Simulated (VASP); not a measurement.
A run of VASP 6.6.1 is set up as follows.

The input INCAR:

```
SYSTEM = Ti16SO31
PREC     = Accurate       ! precision mode
ENCUT    = 520            ! plane-wave cutoff, eV
EDIFF    = 1E-8           ! SCF threshold, eV
ISMEAR   = -1             ! smearing method
SIGMA    = 0.01           ! smearing width, eV
LREAL    = Auto         
LASPH    = .True.         ! aspherical terms in the spheres
NELM     = 80             ! most SCF steps
ALGO     = Normal         ! electronic algorithm
ISIF     = 2              ! what is computed and relaxed
LWAVE    = .False.        ! write WAVECAR
LCHARG   = .False.        ! write CHGCAR
GGA      = PE             ! functional
LEFG     = .True.       
NBANDS   = 222            ! bands
LUSENCCL = .False.
```

File KPOINTS:

```
Automatic mesh
0
Gamma
  3 3 3
  0 0 0
```

File POSCAR:

```
Ti16SO31
1.0
    0.0000000000      9.1850000000      5.4470000000
    5.1450000000      0.0000000000      5.4470000000
    5.1450000000      9.1850000000      0.0000000000
Ti S O
16 1 31
Direct
    0.4435000000      0.4435000000      0.6835000000
    0.9435000000      0.9435000000      0.1835000000
    0.9295000000      0.1835000000      0.4435000000
    0.4295000000      0.6835000000      0.9435000000
    0.1835000000      0.4295000000      0.4435000000
    0.6835000000      0.9295000000      0.9435000000
    0.4435000000      0.9435000000      0.4295000000
    0.9435000000      0.4435000000      0.9295000000
    0.0565000000      0.0565000000      0.8165000000
    0.5565000000      0.5565000000      0.3165000000
    0.5705000000      0.3165000000      0.0565000000
    0.0705000000      0.8165000000      0.5565000000
    0.3165000000      0.0705000000      0.0565000000
    0.8165000000      0.5705000000      0.5565000000
    0.0565000000      0.5565000000      0.0705000000
    0.5565000000      0.0565000000      0.5705000000
    0.3300000000      0.5650000000      0.9000000000
    0.8300000000      0.0650000000      0.4000000000
    0.7050000000      0.4000000000      0.5650000000
    0.2050000000      0.9000000000      0.0650000000
    0.4000000000      0.2050000000      0.3300000000
    0.9000000000      0.7050000000      0.8300000000
    0.5650000000      0.8300000000      0.2050000000
    0.0650000000      0.3300000000      0.7050000000
    0.1700000000      0.9350000000      0.6000000000
    0.6700000000      0.4350000000      0.1000000000
    0.7950000000      0.1000000000      0.9350000000
    0.2950000000      0.6000000000      0.4350000000
    0.1000000000      0.2950000000      0.1700000000
    0.6000000000      0.7950000000      0.6700000000
    0.9350000000      0.6700000000      0.2950000000
    0.4350000000      0.1700000000      0.7950000000
    0.0175000000      0.8275000000      0.9925000000
    0.5175000000      0.3275000000      0.4925000000
    0.1625000000      0.9925000000      0.3275000000
    0.6625000000      0.4925000000      0.8275000000
    0.4925000000      0.1625000000      0.0175000000
    0.9925000000      0.6625000000      0.5175000000
    0.3275000000      0.0175000000      0.6625000000
    0.8275000000      0.5175000000      0.1625000000
    0.4825000000      0.6725000000      0.5075000000
    0.9825000000      0.1725000000      0.0075000000
    0.3375000000      0.5075000000      0.1725000000
    0.8375000000      0.0075000000      0.6725000000
    0.0075000000      0.3375000000      0.4825000000
    0.5075000000      0.8375000000      0.9825000000
    0.1725000000      0.4825000000      0.8375000000
    0.6725000000      0.9825000000      0.3375000000
```

Potentials or basis: VASP PAW PBE potentials, release 64 (Ti_sv, S, O).

Run with:

```bash
$ cat potpaw_PBE.64/Ti_sv/POTCAR potpaw_PBE.64/S/POTCAR potpaw_PBE.64/O/POTCAR > POTCAR
$ mpirun -np 1 vasp_std > vasp.out
```

**Question.** What does it give for the pressure?

**Answer.** 12.8 GPa.

**Question.** Predict the band gap on the k mesh.

**Answer.** 1.99 eV.

**Question.** What does it give for the largest force?

**Answer.** 8.870 eV/Å.

Forces on the atoms (eV/Å):
```
Ti  -6.659 -3.389 -0.156
Ti   0.590  0.704  0.314
Ti   0.374 -0.676 -0.382
Ti   4.266  5.707  5.283
Ti  -0.332  0.784 -0.326
Ti  -0.443  0.680 -0.459
Ti  -0.471 -0.726  0.305
Ti  -0.168 -0.615  0.299
Ti  -0.309 -0.818 -0.243
Ti  -0.436 -0.495 -0.334
Ti  -0.374  0.912  0.338
Ti  -0.377  0.747  0.302
Ti   0.054 -0.593  0.211
Ti   0.251 -0.632  0.447
Ti   3.720 -3.155 -6.548
Ti   0.532  0.621 -0.104
S   -0.050  1.958  1.166
O   -0.135 -0.066 -0.078
O   -0.162  0.213  0.218
O    0.052 -0.067  0.041
O    0.126 -0.112  0.110
O    0.110 -0.091  0.116
O    0.147  0.068 -0.061
O    0.077  0.072 -0.107
O    0.135  0.095  0.090
O    0.042 -0.016  0.050
O    0.131 -0.070 -0.071
O    0.133 -0.149 -0.135
O   -0.133  0.195 -0.243
O   -0.162  0.064  0.096
O   -0.017 -0.042  0.090
O   -0.192  0.024 -0.084
O   -0.034 -0.471  0.341
O   -0.634 -0.738  0.175
O   -0.084  0.363 -0.288
O   -0.233  0.431 -0.267
O    0.205 -0.445 -0.226
O    0.101 -0.404 -0.303
O    0.110  0.430  0.208
O    0.082 -0.073 -0.140
O    0.186  0.272 -0.109
O    0.073  0.398 -0.305
O    0.134 -0.298  0.208
O    0.098 -0.411  0.322
O   -0.107  0.374  0.294
O    0.319  0.683  0.755
O   -0.393 -0.853 -0.526
O   -0.146 -0.386 -0.285
```

Caveat: without QUAD_EFG the Cq values of the log hold for a quadrupole moment of 1 mb, not for the nuclei.

The VASP run behind this (48 atoms in its input) took 14 min of wall time on one NVIDIA H100 GPU, with one MPI rank of AMD EPYC 7R13 (Zen 3). The host and GPU were shared with other jobs.
